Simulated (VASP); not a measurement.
RaS, 2 atoms in the cell. It takes space group Pm-3m (No. 221, cubic). Conventional cell: a = 3.977 Å, b = 3.977 Å, c = 3.977 Å, α = 90.00°, β = 90.00°, γ = 90.00°. Within 4.5 Å of Ra (site symmetry m-3m) lie 8 S at 3.44 Å and 6 Ra at 3.98 Å. S (site symmetry m-3m) has 8 Ra at 3.44 Å and 6 S at 3.98 Å within 4.5 Å. 

| Quantity | Value |
| --- | --- |
| Program | VASP 6.6.1 |
| Task | single point |
| Functional | PBE |
| Potentials or basis | VASP PAW PBE potentials, release 64 (Ra_sv, S) |
| Cutoff | 500 eV |
| k mesh | 6 × 6 × 6 |
| Occupations | gaussian, width 0.05 eV |
| Spin | no spin polarisation |
| Dipole correction | no |
| Further INCAR settings | ALGO = Normal; EDIFF = 1e-06; NBANDS = 15 |

Potentials or basis: VASP PAW PBE potentials, release 64 (Ra_sv, S).

Command:

```sh
$ cat potpaw_PBE.64/Ra_sv/POTCAR potpaw_PBE.64/S/POTCAR > POTCAR
$ mpirun -np 1 vasp_std > vasp.out
```

Hardware: 1 thread of Intel(R) Xeon(R) Platinum 8488C (Sapphire Rapids), on a shared host.

Task: How long does it take, and how much memory?

Result: Run time: 15 s on 1 thread of Intel(R) Xeon(R) Platinum 8488C (Sapphire Rapids) (shared host), peak memory 0.18 GiB. Counts: scf iterations 14, k points 20.
